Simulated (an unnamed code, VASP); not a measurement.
Two plane-wave programs on MnO

File INCAR:

```
SYSTEM = MnO
  ALGO = Normal
  EDIFF = 1E-6
  ENCUT = 600
  GGA = PE
  GGA_COMPAT = .FALSE.
  ISIF = 2
  ISMEAR = 0
  ISPIN = 2
  LASPH = .TRUE.
  LCHARG = .TRUE.
  LDAU = .TRUE.
  LDAUJ = 0 0
  LDAUL = 2 -1
  LDAUPRINT = 1
  LDAUTYPE = 2
  LDAUU = 3.9 0
  LELF = .TRUE.
  LMAXMIX = 4
  LORBIT = 11
  LREAL = .FALSE.
  LVHAR = .TRUE.
  LWAVE = .FALSE.
  MAGMOM = 0.2 0.2 0.2 0.2
  NBANDS = 31
  NELM = 200
  PREC = Accurate
  SIGMA = 0.05
```

The input KPOINTS:

```
k-points
0
G
  12 12 6
  0 0 0
```

POSCAR

```
MnO
1.0
    0.0000000000      2.2695972285      2.2695972285
    2.2695972285      0.0000000000      2.2695972285
    4.4801717668      4.4801717668      0.0590226902
Mn O
2 2
Direct
    0.0000000000      0.0000000000      0.0000000000
    0.0000000000      0.0000000000      0.5000000000
    0.5000000006      0.5000000006      0.2499999991
    0.4999999994      0.4999999994      0.7500000009
```

Input for the unnamed code:

```yaml
crystal:
  lattice:
    - [0.0, 2.2695972285, 2.2695972285]
    - [2.2695972285, 0.0, 2.2695972285]
    - [4.4801717668, 4.4801717668, 0.0590226902]
  atoms:
    - { symbol: Mn, position: [0.0, 0.0, 0.0], spin: 0.2 }
    - { symbol: O, position: [0.5000000006, 0.5000000006, 0.2499999991], spin: 0.2 }
    - { symbol: Mn, position: [0.0, 0.0, 0.5], spin: 0.2 }
    - { symbol: O, position: [0.4999999994, 0.4999999994, 0.7500000009], spin: 0.2 }
basis:
  ecutwfc: 420
  ecutrho_ratio: 4
kpoints:
  mp_grid: { grid: [12, 12, 6] }
hamiltonian:
  xc: pbe
  hubbard: { sites: [{ species: Mn, l: d, u_eff: 3.9 }] }
scf:
  occupations: { method: gaussian, width: 0.05 }
  lower_state_search: "off"
output:
  forces: true
  stress: true
magnetization:
  spin_polarized: true
```

Alike in both runs: task single point; functional PBE; k mesh 12 × 12 × 6; occupations gaussian, width 0.05 eV; collinear spin; Hubbard terms Mn d U = 3.9 eV.

|  | VASP | unnamed code |
| --- | --- | --- |
| version | VASP 6.6.1 | unnamed code |
| potentials or method | VASP PAW PBE potentials, release 64 (Mn_pv, O) | scalar-relativistic, plane waves, PAW |
| plane-wave cutoff (eV) | 600 | 420 |
| valence electrons in the cell | 38 | 42 |

|  | VASP | unnamed code | unnamed code less VASP |
| --- | --- | --- | --- |
| pressure (GPa) | -16.5 | 2.3 | +18.79 |
| net moment per atom (μB) | 0.19 | 2.50 | +2.313 |
| size of the moment on the site where the two differ most (μB) | 0.24 | 4.31 | +4.069 |

The net moments are unlike, so the other rows may belong to different states. Site moments also hang on the region over which each program counts them. The programs project onto different local orbitals, so the same U acts differently, and such runs can settle in different states. VASP's potentials hold 38 valence electrons a cell and the unnamed code's 42, so a difference there can come from the potentials and not from the codes. The unnamed code's warnings: filled band counts differ across k points.

How long it took:

- unnamed code: 7.7 s of wall time on 4 threads of an Arm Neoverse V2, started by `dft run input.yaml --threads 4 --pin off --max-ram 7168MiB --backend cpu --events-out ev --progress --plain --runs-dir out`.

Each time is that of a single run on a shared host, so it is rough. A time includes anything else that the run computed. The unnamed code was a development build. These times show the scale of the cost.
